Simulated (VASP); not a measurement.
Input of a VASP 6.6.1 run:

The input INCAR:

```
SYSTEM = AlAs
ALGO = Normal ; EDIFF = 1E-6
ENCUT = 500 ; GGA_COMPAT = .False.
ISIF = 2 ; ISMEAR = 0
LASPH = .True. ; LCHARG = .False.
LREAL = .False. ; LWAVE = .False.
NBANDS = 11 ; NELM = 120
PREC = Accurate ; SIGMA = 0.05
```

Contents of KPOINTS:

```
k-points
0
Gamma
  8 8 8
  0 0 0
```

File POSCAR:

```
AlAs
1.0
    0.0000000000      2.7910768855      2.7910768855
    2.7910768855      0.0000000000      2.7910768855
    2.7910768855      2.7910768855      0.0000000000
Al As
1 1
Direct
    0.0049210558     -0.0049210558     -0.0049210558
    0.7482277786      0.7517722214      0.7517722214
```

Potentials or basis: VASP PAW LDA potentials, release 64 (Al, As).

The run is started by

```bash
$ cat potpaw_LDA.64/Al/POTCAR potpaw_LDA.64/As/POTCAR > POTCAR
$ mpirun -np 1 vasp_std > vasp.out
```

(1) Estimate the largest force.

(2) What does it give for the band gap on the k mesh?

Results:

(1) 0.376 eV/Å.

(2) 1.16 eV (least direct gap 2.12 eV).

Caveat: the cell differs from its parent crystal (atoms displaced along a vibrational mode, the cell strained).

The LDA single point behind this (2 atoms in its input) needed 32 s on one MPI rank of Intel Xeon Platinum 8259CL (Skylake/Cascade Lake). The host was shared, so the time is rough.
